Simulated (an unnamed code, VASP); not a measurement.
PbSe in VASP and in the unnamed code

```
CELL_PARAMETERS angstrom
0.00000 3.08870 3.24530
3.08870 0.00000 3.24530
3.08870 3.08870 0.00000
ATOMIC_POSITIONS crystal
Pb 0.00000 0.00000 0.00000
Se 0.50000 0.50000 0.50000
```

Change from the starting cell: uniaxial_z strain +5.1%.

Alike in both runs: task single point; functional HSE06; k mesh 6 × 6 × 6; no spin polarisation.

```csv
,VASP,unnamed code
version,VASP 6.6.1,unnamed code
potentials or method,"VASP PAW PBE potentials, release 64 (Pb_d, Se)","plane waves, PAW"
plane-wave cutoff (eV),520,420
occupations,"gaussian, width 0.01 eV",fixed
valence electrons in the cell,20,30
```

The unnamed code gave:

```
gap on the k mesh at the Fermi level (eV)                     : 0.90
pressure (GPa)                                                : -2.1
traceless stress, the component that is largest in VASP (GPa) : -2.58
```

**Question.** Estimate VASP's values.

**Answer.** gap on the k mesh at the Fermi level (eV): 0.91; pressure (GPa): -2.2; traceless stress, the component that is largest in VASP (GPa): -2.57.

VASP's potentials hold 20 valence electrons a cell and the unnamed code's 30, so a difference there can come from the potentials and not from the codes. The unnamed code's warnings: stress exchange threshold loose, stress scf threshold loose.

Neither program's run includes spin-orbit coupling.

Time and hardware:

|  | VASP | unnamed code |
| --- | --- | --- |
| wall time | not given | 33 s |
| run on | 2 cores (one MPI rank each) | 4 threads |
| processor | Intel Xeon Platinum 8259CL (Skylake/Cascade Lake) | not recorded |
| launch command | `mpirun -np 2 vasp_std > vasp.out` | `dft run input.yaml --threads 4 --pin off --max-ram 3686MiB --backend cpu --events-out ev --progress --plain --runs-dir out` |

Each time is that of a single run on a shared host, so it is rough. A run may also have computed things that aren't shown. The unnamed code was a development build. These times show the scale of the cost.
